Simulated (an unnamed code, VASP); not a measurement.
**One calculation of SrO, two programs**

```
Sr O
1.0
     4.11464    0.00000    0.00000
     0.00000    6.33021    0.00000
     0.00000    0.00000    6.33021
Sr O
2 2
Direct
  0.00000 0.75000 0.00000
  0.50000 0.25000 0.50000
  0.00000 0.44500 0.30500
  0.50000 0.55500 0.80500
```

Change from the starting cell: ordered vacancies on the anion sites of rutile (Pmn2_1, No. 31).

Alike in both runs: task relaxation of cell and atoms; functional PBE; k mesh 4 × 4 × 4; occupations gaussian, width 0.1 eV; no spin polarisation.

|  | VASP | unnamed code |
| --- | --- | --- |
| version | VASP 6.6.1 | unnamed code |
| potentials or method | VASP PAW PBE potentials, release 64 (Sr_sv, O), cutoff 600 eV | scalar-relativistic, plane waves, PAW |
| valence electrons in the cell | 32 | 32 |

The unnamed code gave:

| Quantity | Value |
| --- | --- |
| gap on the k mesh at the Fermi level, each at its own relaxed structure (eV) | 2.46 |
| relaxed volume (Å³/atom) | 22.19 |
| relaxed cell length with the largest relative difference (Å) | 5.668 |

**Question.** Which values does VASP return?

**Answer.** gap on the k mesh at the Fermi level, each at its own relaxed structure (eV): 2.46; relaxed volume (Å³/atom): 22.26; relaxed cell length with the largest relative difference (Å): 5.561.

Noted on VASP's run: the volume moved by over 15 %.

Run times:

- unnamed code: 182 s of wall time on 1 thread of an Arm Neoverse V2, started by `dft run input.yaml --threads 1 --pin off --max-ram 2560MiB --backend cpu --events-out ev --progress --plain --runs-dir out`.

Each time is that of a single run on a host shared with other jobs, which can slow it. The unnamed code's time covers its whole relaxation, of 20 steps. The unnamed code was a development build. These times show the scale of the cost.
